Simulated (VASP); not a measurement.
Set up this calculation in VASP 6.6.1, as the native input.

- Task: relaxation of cell and atoms
- Functional: PBE
- Potentials or basis: VASP PAW PBE potentials, release 64 (Sn_d, Ge_d, O)
- Cutoff: 600 eV
- k mesh: 3 × 3 × 3
- Occupations: gaussian, width 0.15 eV
- Spin: no spin polarisation
- Dipole correction: no
- Further INCAR settings: ALGO = Normal; EDIFF = 1e-07; IBRION = 2; EDIFFG = -0.08; NSW = 36; ISIF = 3

The structure of Sn2GeO3 lies in POSCAR:

```
Sn2GeO3
1.0
    4.7531963200      0.0000000000      0.0000000000
    0.0000000000      4.7531963200      0.0000000000
    0.0000000000      0.0000000000      4.5836992500
Sn Ge O
2 1 3
Direct
    0.5000000000      0.5000000000      0.5000000000
    0.0000000000      0.0000000000      0.0000000000
    0.5000000000      0.5000000000      0.0000000000
    0.0000000000      0.0000000000      0.5000000000
    0.0000000000      0.5000000000      0.5000000000
    0.5000000000      0.0000000000      0.5000000000
```

The cell was generated, and may not be a known phase.

One way to write it, as run:

INCAR

```
  PREC = Accurate
  ENCUT = 600
  EDIFF = 1E-7
  ISMEAR = 0
  SIGMA = 0.15
  LREAL = False
  LASPH = True
  NELM = 120
  ALGO = Normal
  ISIF = 3
  LWAVE = False
  LCHARG = False
  GGA = PE
  IBRION = 2
  NSW = 36
  EDIFFG = -0.08
  GGA_COMPAT = False
  NELMIN = 4
```

KPOINTS

```
Automatic mesh
0
Gamma
  3 3 3
```

Potentials or basis: VASP PAW PBE potentials, release 64 (Sn_d, Ge_d, O).

Command:

```sh
$ cat potpaw_PBE.64/Sn_d/POTCAR potpaw_PBE.64/Ge_d/POTCAR potpaw_PBE.64/O/POTCAR > POTCAR
$ mpirun -np 1 vasp_std > vasp.out
```

It gave:

```
Relaxed volume                        : 16.18 Å³/atom
Relaxed cell                          : a = 4.285 Å, b = 4.285 Å, c = 5.286 Å, α = 90.00°, β = 90.00°, γ = 90.00°
Space group after relaxing (to 0.1 Å) : P4/mmm (No. 123)
Energy gained by relaxing             : 279.9 meV/atom
Ionic steps                           : 5
Pressure after relaxing               : -0.1 GPa
Band gap on the k mesh                : zero (bands 30 and 31 overlap by 0.26 eV)
```

Caveat: the k points lie up to 0.49 Å⁻¹ apart in the final cell; a cell axis changed by over 15 % at a fixed basis, so the end point is rough; spin-orbit coupling is left out, which moves the levels of the heavy elements.

It took 4.9 min on 1 thread of Intel Xeon 8481C (shared host), peak memory 0.26 GiB.
